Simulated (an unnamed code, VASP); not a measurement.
**Two plane-wave programs on SnO**

The input INCAR:

```
PREC = Accurate ; ENCUT = 520
EDIFF = 1E-6 ; ISMEAR = 0
SIGMA = 0.05 ; LREAL = F
LASPH = T ; NELM = 80
ALGO = Normal ; ISIF = 2
LWAVE = F ; LCHARG = T
LDIPOL = T ; IDIPOL = 3
DIPOL = 0.5 0.5 0.415 ; GGA = PE
IVDW = 12 ; LELF = T
LVHAR = T ; LVACPOTAV = T
NBANDS = 50
```

Contents of KPOINTS:

```
Automatic mesh
0
Gamma
  7 7 1
```

Contents of POSCAR:

```
SnO
1.0
    3.8201526160      0.0002954389      0.0000000000
   -0.0003145156      3.8201526145      0.0000000000
    0.0000000000      0.0000000000     22.2260756252
Sn O
4 4
Direct
    0.9999453016      0.9999453016      0.2024648920
    0.4999453016      0.4999453016      0.3087831576
    0.8749453016      0.8749453016      0.5202464892
    0.3749453016      0.3749453016      0.6265647548
    0.9999461184      0.4999461184      0.2556240248
    0.4999461184      0.9999461184      0.2556240248
    0.8749461184      0.3749461184      0.5734056220
    0.3749461184      0.8749461184      0.5734056220
```

Input for the unnamed code:

```yaml
crystal:
  lattice:
    - [3.820152616, 0.0002954389, 0.0]
    - [-0.0003145156, 3.8201526145, 0.0]
    - [0.0, 0.0, 22.2260756252]
  atoms:
    - { symbol: Sn, position: [0.9999453016, 0.9999453016, 0.202464892] }
    - { symbol: O, position: [0.9999461184, 0.4999461184, 0.2556240248] }
    - { symbol: O, position: [0.4999461184, 0.9999461184, 0.2556240248] }
    - { symbol: Sn, position: [0.4999453016, 0.4999453016, 0.3087831576] }
    - { symbol: Sn, position: [0.8749453016, 0.8749453016, 0.5202464892] }
    - { symbol: O, position: [0.8749461184, 0.3749461184, 0.573405622] }
    - { symbol: O, position: [0.3749461184, 0.8749461184, 0.573405622] }
    - { symbol: Sn, position: [0.3749453016, 0.3749453016, 0.6265647548] }
basis:
  ecutwfc: 420
kpoints:
  mp_grid: { grid: [7, 7, 1] }
hamiltonian:
  xc: pbe
  pseudopotentials: { kind: paw, paw: { folder: soft_1 } }
  dispersion: d3bj
scf:
  occupations: { method: gaussian, width: 0.05 }
output:
  forces: true
  eigenvalues: true
efield:
  axis: 3
  dipole_correction: true
  ramp_width: 0.04
```

Alike in both runs: task single point; functional PBE; dispersion D3(BJ); k mesh 7 × 7 × 1; occupations gaussian, width 0.05 eV; no spin polarisation.

|  | VASP | unnamed code |
| --- | --- | --- |
| version | VASP 6.6.1 | unnamed code |
| potentials or method | VASP PAW PBE potentials, release 64 (Sn_d, O) | scalar-relativistic, plane waves, PAW |
| plane-wave cutoff (eV) | 520 | 420 |
| valence electrons in the cell | 80 | 80 |

The unnamed code gave:

```
gap on the k mesh at the Fermi level (eV) : 2.70
least direct gap on the mesh (eV)         : 2.72
rms of the force components (eV/Å)        : 0.019
```

Question: Which values does VASP return?

Answer: gap on the k mesh at the Fermi level (eV): 2.66; least direct gap on the mesh (eV): 2.68; rms of the force components (eV/Å): 0.053.

How long it took:

|  | unnamed code | VASP |
| --- | --- | --- |
| wall time | 28 s | not given |
| run on | 2 threads | 1 core |
| processor | Arm Neoverse N1 | Intel Xeon Platinum 8259CL (Skylake/Cascade Lake) |
| launch command | `dft run input.yaml --threads 2 --pin off --max-ram 6144MiB --backend cpu --events-out ev --progress --plain --runs-dir out` | `mpirun -np 1 vasp_std > vasp.out` |

Each run was timed once on a host shared with other jobs, which can slow it. A time includes anything else that the run computed. The unnamed code was a development build.
